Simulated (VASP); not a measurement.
# TiTe2 in VASP: settings compared

TiTe2 is run at these levels: PBE, LDA; tasks: single point.

All numbers are computed with VASP 6.6.1; they aren't measurements. Logs are shortened: lines on timing, memory, paths and dates and some standing lists are left out, and cuts for length are marked.

## Step 1: The cell of the first run

The cell holds a slab with vacuum, 3 atoms: a = 3.754 Å, b = 3.754 Å, c = 26.968 Å, α = 90.00°, β = 90.00°, γ = 120.00°.

## Step 2: Single point, PBE

The input, INCAR:

```
SYSTEM = TiTe2
ALGO = Normal
DIPOL = 0.5 0.5 0.500
EDIFF = 1E-6
ENCUT = 400
GGA = PE
GGA_COMPAT = .FALSE.
IDIPOL = 3
ISIF = 2
ISMEAR = 0
LASPH = .TRUE.
LCHARG = .FALSE.
LDIPOL = .TRUE.
LREAL = .FALSE.
LWAVE = .FALSE.
NBANDS = 19
NELM = 120
NELMDL = -8
PREC = Accurate
SIGMA = 0.05
```

The input, KPOINTS:

```
k-points
0
G
  6 6 1
  0 0 0
```

The input, POSCAR:

```
TiTe2
1.0
    3.7544240630      0.0000000000      0.0000000000
   -1.8772120310      3.2514266150      0.0000000000
    0.0000000000      0.0000000000     26.9678955750
Te Ti
2 1
Direct
    0.3333333333      0.6666666667      0.4354056423
    0.6666666667      0.3333333333      0.5645943577
    0.0000000000      0.0000000000      0.5000000000
```

Potentials or basis: VASP PAW PBE potentials, release 64 (Te, Ti_sv).

On the command line:

```console
> cat potpaw_PBE.64/Te/POTCAR potpaw_PBE.64/Ti_sv/POTCAR > POTCAR
> mpirun -np 1 vasp_std > vasp.out
```

OUTCAR:

```text
SYSTEM = TiTe2
   EDIFF = 1E-6
   ENCUT = 400
   GGA = PE
   ISIF = 2
   ISMEAR = 0
   LASPH = .TRUE.
   LREAL = .FALSE.
   NELM = 120
   NELMDL = -8
   PREC = Accurate

 ion  position               nearest neighbor table
   1  0.333  0.667  0.435-   3 2.78   3 2.78   3 2.78
   2  0.667  0.333  0.565-   3 2.78   3 2.78   3 2.78
   3  0.000  0.000  0.500-   1 2.78   2 2.78   1 2.78   2 2.78   2 2.78   1 2.78

  LATTYP: Found a hexagonal cell.
 ALAT       =     3.7544240630
 C/A-ratio  =     7.1829647164

  Lattice vectors:

 A1 = (   3.7544240630,   0.0000000000,   0.0000000000)
 A2 = (  -1.8772120310,   3.2514266150,   0.0000000000)
 A3 = (   0.0000000000,   0.0000000000,  26.9678955750)

Analysis of symmetry for initial positions (statically):
=====================================================================
 Subroutine PRICEL returns:
 Original cell was already a primitive cell.

 Routine SETGRP: Setting up the symmetry group for a
 hexagonal supercell.

 Subroutine GETGRP returns: Found 12 space group operations
 (whereof 12 operations were pure point group operations)
 out of a pool of 24 trial point group operations.

The static configuration has the point symmetry D_3d.

Analysis of symmetry for dynamics (positions and initial velocities):
=====================================================================
 Subroutine PRICEL returns:
 Original cell was already a primitive cell.

 Routine SETGRP: Setting up the symmetry group for a
 hexagonal supercell.

 Subroutine GETGRP returns: Found 12 space group operations
 (whereof 12 operations were pure point group operations)
 out of a pool of 24 trial point group operations.

The dynamic configuration has the point symmetry D_3d.

 Subroutine INISYM returns: Found 12 space group operations
 (whereof 12 operations are pure point group operations),
 and found     1 'primitive' translations

----------------------------------------------------------------------------------------

                                     Primitive cell

  volume of cell :     329.2034

  direct lattice vectors                    reciprocal lattice vectors
     3.754424063  0.000000000  0.000000000     0.266352437  0.153778651  0.000000000
    -1.877212031  3.251426615  0.000000000     0.000000000  0.307557303  0.000000000
     0.000000000  0.000000000 26.967895575     0.000000000  0.000000000  0.037081128

  length of vectors
     3.754424063  3.754424063 26.967895575     0.307557303  0.307557303  0.037081128

  position of ions in fractional coordinates (direct lattice)
     0.333333333  0.666666667  0.435405642
     0.666666667  0.333333333  0.564594358
     0.000000000  0.000000000  0.500000000

  ion indices of the primitive-cell ions
   primitive index   ion index
                 1           1
                 2           2
                 3           3

----------------------------------------------------------------------------------------

 KPOINTS: k-points

Automatic generation of k-mesh.
 Grid dimensions read from file:
 generate k-points for:    6    6    1

 Generating k-lattice:

  Cartesian coordinates                     Fractional coordinates (reciprocal lattice)
     0.044392073  0.025629775  0.000000000     0.166666667  0.000000000  0.000000000
     0.000000000  0.051259550  0.000000000     0.000000000  0.166666667  0.000000000
     0.000000000  0.000000000  0.037081128     0.000000000  0.000000000  1.000000000

  Length of vectors
     0.051259550  0.051259550  0.037081128

  Shift w.r.t. Gamma in fractional coordinates (k-lattice)
     0.000000000  0.000000000  0.000000000

 Subroutine IBZKPT returns following result:
 ===========================================

 Found      7 irreducible k-points:

 Following reciprocal coordinates:
            Coordinates               Weight
  0.000000  0.000000  0.000000      1.000000
  0.166667 -0.000000  0.000000      6.000000
  0.333333  0.000000  0.000000      6.000000
  0.500000  0.000000  0.000000      3.000000
  0.166667  0.166667  0.000000      6.000000
  0.333333  0.166667  0.000000     12.000000
  0.333333  0.333333  0.000000      2.000000
   k-points           NKPTS =      7   k-points in BZ     NKDIM =      7   number of bands    NBANDS=     19
   number of dos      NEDOS =    301   number of ions     NIONS =      3
   total plane-waves  NPLWV = 103680
   dimension x,y,z NGX =    24 NGY =   24 NGZ =  180
   dimension x,y,z NGXF=    48 NGYF=   48 NGZF=  360
   ions per type =               2   1
   NGX,Y,Z   is equivalent  to a cutoff of  10.63, 10.63, 11.10 a.u.
   NGXF,Y,Z  is equivalent  to a cutoff of  21.25, 21.25, 22.19 a.u.
 SYSTEM =  TiTe2
   PREC   = accura    normal or accurate (medium, high low for compatibility)
   ISTART =      0    job   : 0-new  1-cont  2-samecut
   ICHARG =      2    charge: 1-file 2-atom 10-const
   ISPIN  =      1    spin polarized calculation?
   LNONCOLLINEAR =      F non collinear calculations
   LSORBIT =      F    spin-orbit coupling
   LASPH  =      T    aspherical Exc in radial PAW
   ENCUT  =  400.0 eV  29.40 Ry    5.42 a.u.   6.12  6.12 43.98*2*pi/ulx,y,z
   NELM   =    120;   NELMIN=  2; NELMDL= -8     # of ELM steps
   EDIFF  = 0.1E-05   stopping-criterion for ELM
   LREAL  =      F    real-space projection
   EDIFFG = 0.1E-04   stopping-criterion for IOM
   NSW    =      0    number of steps for IOM
   IBRION =     -1    ionic relax: 0-MD 1-quasi-New 2-CG
   NFREE  =      0    steps in history (QN), initial steepest desc. (CG)
   ISIF   =      2    stress and relaxation
   ISYM   =      2    0-nonsym 1-usesym 2-fastsym
   POTIM  = 0.5000    time-step for ionic-motion
   TEBEG  =    0.0;   TEEND  =   0.0 temperature during run
   PSTRESS=    0.0 pullay stress
   NELECT =      24.0000    total number of electrons
   NUPDOWN=      -1.0000    fix difference up-down
   EMIN   =  10.00;   EMAX   =-10.00  energy-range for DOS
   EFERMI =   0.00;   METHOD = LEGACY
   ISMEAR =     0;   SIGMA  =   0.05  broadening in eV -4-tet -1-fermi 0-gaus
   EFERMI_NEDOS =   21; number of points for ismear=-14 and -15
   IALGO  =     38    algorithm
   IMIX   =      4    mixing-type and parameters
     AMIX     =   0.40;   BMIX     =  1.00
     AMIX_MAG =   1.60;   BMIX_MAG =  1.00
  volume/ion in A,a.u.               =     109.73       740.52
  Fermi-wavevector in a.u.,A,eV,Ry     =   0.683897  1.292377  6.363644  0.467715
  Thomas-Fermi vector in A             =   1.763393
   LORBIT       =      0    0 simple, 1 ext, 2 COOP (PROOUT), +10 PAW based schemes
   GGA     = PE    functional components
   LHFCALC =     F    Hartree Fock is set to
   AEXX    =    0.0000 exact exchange contribution
   IVDW    =     0    specifies the selected vdW correction
   LEPSILON=     F    determine dielectric tensor
   LRPA    =     F    only Hartree local field effects (RPA)
 non-spin polarized calculation
 Gauss-broadening in eV      SIGMA  =   0.05
  energy-cutoff  :      400.00
  volume of cell :      329.20
 maximum number of plane-waves:      6020
   NGX = 13   NGY = 13   NGZ = 87

 dipolmoment           0.000000      0.000000      0.000000 electrons x Angstroem

 number of electron      23.9999999 magnetization

 dipolmoment           0.000000      0.000000     -0.000000 electrons x Angstroem

 Free energy of the ion-electron system (eV)
  ---------------------------------------------------
  ext. energy  EPLUGINS =         0.00000000
  ---------------------------------------------------
  free energy    TOTEN  =       -16.16292331 eV

  energy without entropy =      -16.15993045  energy(sigma->0) =      -16.16142688

 E-fermi :  -2.1288     XC(G=0):  -2.8528

 val. band max:       -2.1520498368   @ k =   0.5000   0.0000   0.0000
 cond. band min:      -2.0259143841   @ k =   0.3333   0.0000   0.0000
 fundamental gap:      0.1261354527
 Fermi energy:        -2.1288074697

 k-point     1 :       0.0000    0.0000    0.0000
  band No.  band energies     occupation
      1     -59.5450      2.00000
      2     -35.7903      2.00000
      3     -35.7903      2.00000
      4     -35.7804      2.00000
      5     -13.9978      2.00000
      6     -13.1792      2.00000
[... 11 lines left out ...]
     18       2.1306      0.00000
     19       2.4782      0.00000

 k-point     2 :       0.1667   -0.0000    0.0000
  band No.  band energies     occupation
      1     -59.5442      2.00000
      2     -35.8011      2.00000
      3     -35.7928      2.00000
      4     -35.7779      2.00000
      5     -13.7001      2.00000
      6     -12.9853      2.00000
[... 11 lines left out ...]
     18       2.5931      0.00000
     19       2.8610      0.00000

 k-point     3 :       0.3333    0.0000    0.0000
  band No.  band energies     occupation
      1     -59.5427      2.00000
      2     -35.8224      2.00000
      3     -35.7978      2.00000
      4     -35.7731      2.00000
      5     -12.9538      2.00000
      6     -12.5408      2.00000
[... 11 lines left out ...]
     18       2.8256      0.00000
     19       3.5672      0.00000

 k-point     4 :       0.5000    0.0000    0.0000
  band No.  band energies     occupation
      1     -59.5420      2.00000
      2     -35.8331      2.00000
      3     -35.8002      2.00000
      4     -35.7706      2.00000
      5     -12.3852      2.00000
      6     -12.3400      2.00000
[... 11 lines left out ...]
     18       2.5620      0.00000
     19       2.8624      0.00000

 k-point     5 :       0.1667    0.1667    0.0000
  band No.  band energies     occupation
      1     -59.5430      2.00000
      2     -35.8150      2.00000
      3     -35.7986      2.00000
      4     -35.7743      2.00000
      5     -13.1718      2.00000
      6     -12.6597      2.00000
[... 11 lines left out ...]
     18       3.3059      0.00000
     19       3.4661      0.00000

 k-point     6 :       0.3333    0.1667    0.0000
  band No.  band energies     occupation
      1     -59.5419      2.00000
      2     -35.8275      2.00000
      3     -35.8058      2.00000
      4     -35.7706      2.00000
      5     -12.4627      2.00000
      6     -12.2943      2.00000
[... 11 lines left out ...]
     18       3.0227      0.00000
     19       3.7675      0.00000

 k-point     7 :       0.3333    0.3333    0.0000
  band No.  band energies     occupation
      1     -59.5416      2.00000
      2     -35.8199      2.00000
      3     -35.8199      2.00000
      4     -35.7694      2.00000
      5     -12.1749      2.00000
      6     -12.1749      2.00000
[... 11 lines left out ...]
     18       3.0581      0.00000
     19       4.1772      0.00000

------------------------ aborting loop because EDIFF is reached ----------------------------------------

 vacuum level on the upper side and lower side of the slab       (xc-potential included)        -0.007        -0.007

  FORCE on cell =-STRESS in cart. coord.  units (eV):
  Direction    XX          YY          ZZ          XY          YZ          ZX
  --------------------------------------------------------------------------------------
  -------------------------------------------------------------------------------------
  Total        0.2132309      0.2132309     -0.2562174      0.0000000     -0.0000000     -0.0000000
  in kB        1.0377586      1.0377586     -1.2469667      0.0000000     -0.0000000     -0.0000000
  external PRESSURE =       0.2761835 kB  Pullay stress =       0.0000000 kB

 VOLUME and BASIS-vectors are now :
 -----------------------------------------------------------------------------
  energy-cutoff  :      400.00
  volume of cell :      329.20
      direct lattice vectors                 reciprocal lattice vectors
     3.754424063  0.000000000  0.000000000     0.266352437  0.153778651  0.000000000
    -1.877212031  3.251426615  0.000000000     0.000000000  0.307557303  0.000000000
     0.000000000  0.000000000 26.967895575     0.000000000  0.000000000  0.037081128

 POSITION                                       TOTAL-FORCE (eV/Angst)
 -----------------------------------------------------------------------------------
      0.00000      2.16762     11.74197        -0.000000      0.000000      0.051791
      1.87721      1.08381     15.22592        -0.000000      0.000000     -0.051791
      0.00000      0.00000     13.48395         0.000000      0.000000      0.000000
 -----------------------------------------------------------------------------------
    total drift:                               -0.000000      0.000000     -0.000000

  FREE ENERGIE OF THE ION-ELECTRON SYSTEM (eV)
  ---------------------------------------------------
  free  energy   TOTEN  =       -16.1629233086 eV

  energy  without entropy=      -16.1599304546  energy(sigma->0) =      -16.16142688

 vacuum level on the upper side and lower side of the slab         2.823         2.823
```

Wall time 98 s (1 thread of Intel Xeon 8481C, shared host); peak memory 0.3 GiB.

What came out:

| Item | Value |
| --- | --- |
| Free energy | -16.1629 eV |
| Largest force | 0.052 eV/Å |
| Band gap on the k mesh | zero (bands 12 and 13 overlap by 0.54 eV) |

Forces in eV/Å, atoms in the order of the input:
```
Te   0.000  0.000  0.052
Te   0.000  0.000 -0.052
Ti   0.000  0.000  0.000
```

Caveat: spin-orbit coupling is left out, which moves the levels of the heavy elements.

## Step 3: Single point, LDA

The input, INCAR:

```
  PREC = Accurate
  ENCUT = 400
  EDIFF = 1E-6
  ISMEAR = 0
  SIGMA = 0.05
  LREAL = F
  LASPH = T
  NELM = 120
  ALGO = Normal
  ISIF = 2
  LWAVE = F
  LCHARG = F
  LDIPOL = T
  IDIPOL = 3
  DIPOL = 0.5 0.5 0.500
  NBANDS = 19
  GGA_COMPAT = F
  NELMDL = -8
```

The input, KPOINTS:

```
regular mesh
0
Gamma
  12 12 1
```

POSCAR is that of step 2.

Potentials or basis: VASP PAW LDA potentials, release 64 (Te, Ti_sv).

On the command line:

```console
> cat potpaw_LDA.64/Te/POTCAR potpaw_LDA.64/Ti_sv/POTCAR > POTCAR
> mpirun -np 1 vasp_std > vasp.out
```

Wall time 86 s (1 thread of Intel Xeon (Emerald Rapids), shared host); peak memory 0.28 GiB.

It converged, with:

```yaml
Free_energy: -17.9954 eV
Largest_force: 0.506 eV/Å
Band_gap_on_the_k_mesh: zero (bands 12 and 13 overlap by 0.54 eV)
```

Forces on the atoms (eV/Å):
```
Te   0.000  0.000  0.506
Te   0.000  0.000 -0.506
Ti   0.000  0.000  0.000
```

Levels at points of the mesh, in eV from the Fermi level:
```
           k point  band 9  band 10  band 11  band 12  band 13  band 14  band 15  band 16
(0.00, 0.00, 0.00)   -1.40    -1.36     0.44     0.44     0.50     1.20     1.20     3.42
(0.50, 0.00, 0.00)   -2.21    -1.68    -1.67    -0.58    -0.10     1.19     1.50     3.03
```

Caveat: spin-orbit coupling is left out, which moves the levels of the heavy elements.

The gap in the log of VASP goes by the Fermi energy; the results here count the filled bands.